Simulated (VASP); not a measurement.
Here is a VASP 6.6.1 calculation.

The input POSCAR:

```
Dy
1.0
    3.2887142115      0.0000000000      0.0000000000
    0.0000000000      3.2887142115      0.0000000000
    0.0000000000      0.0000000000      3.2887142115
Dy
1
Direct
    0.0000000000      0.0000000000      0.0000000000
```

Contents of INCAR.step1:

```
PREC     = Accurate       # precision mode
ENCUT    = 520            # plane-wave cutoff, eV
EDIFF    = 1E-6           # SCF threshold, eV
ISMEAR   = -1             # smearing method
SIGMA    = 0.03           # smearing width, eV
LREAL    = False          # projectors in reciprocal space
LASPH    = True           # aspherical terms in the spheres
NELM     = 150            # most SCF steps
ALGO     = Normal         # electronic algorithm
ISIF     = 2              # what is computed and relaxed
LWAVE    = False          # write WAVECAR
LCHARG   = True           # write CHGCAR
ISPIN    = 2              # spin polarisation
MAGMOM   = 5              # initial moments
LMAXMIX  = 6              # l up to which the mixer works
GGA      = PE             # functional
NBANDS   = 20             # bands
```

Contents of KPOINTS.step1:

```
regular mesh
0
Gamma
  11 11 11
```

INCAR.step2

```
PREC     = Accurate       # precision mode
ENCUT    = 520            # plane-wave cutoff, eV
EDIFF    = 1E-6           # SCF threshold, eV
ISMEAR   = -5             # smearing method
SIGMA    = 0.03           # smearing width, eV
LREAL    = False          # projectors in reciprocal space
LASPH    = True           # aspherical terms in the spheres
NELM     = 150            # most SCF steps
ALGO     = Normal         # electronic algorithm
ISIF     = 2              # what is computed and relaxed
LWAVE    = False          # write WAVECAR
LCHARG   = False          # write CHGCAR
ISPIN    = 2              # spin polarisation
MAGMOM   = 5              # initial moments
LORBIT   = 10             # projections on sites
LMAXMIX  = 6              # l up to which the mixer works
GGA      = PE             # functional
NEDOS    = 1001           # points of the DOS
ICHARG   = 11             # starting density
```

File KPOINTS.step2:

```
regular mesh
0
Gamma
  17 17 17
```

Potentials or basis: VASP PAW PBE potentials, release 64 (Dy).

Run with:

```console
$ cat potpaw_PBE.64/Dy/POTCAR > POTCAR
$ cp INCAR.step1 INCAR
$ cp KPOINTS.step1 KPOINTS
$ mpirun -np 1 vasp_std > vasp.out
$ cp INCAR.step2 INCAR
$ cp KPOINTS.step2 KPOINTS
$ mpirun -np 1 vasp_std > vasp.out
```

(1) Estimate the net moment.

(2) Estimate the site moments.

Results:

(1) 4.62 μB per cell.

(2) Dy +4.46 μB.

Caveat: the magnetic or orbital state may not be the lowest.

Run time: the VASP run behind this took 2.4 min on one MPI rank of Intel Xeon Platinum 8124M (Skylake/Cascade Lake). The host was shared, so the time is rough.
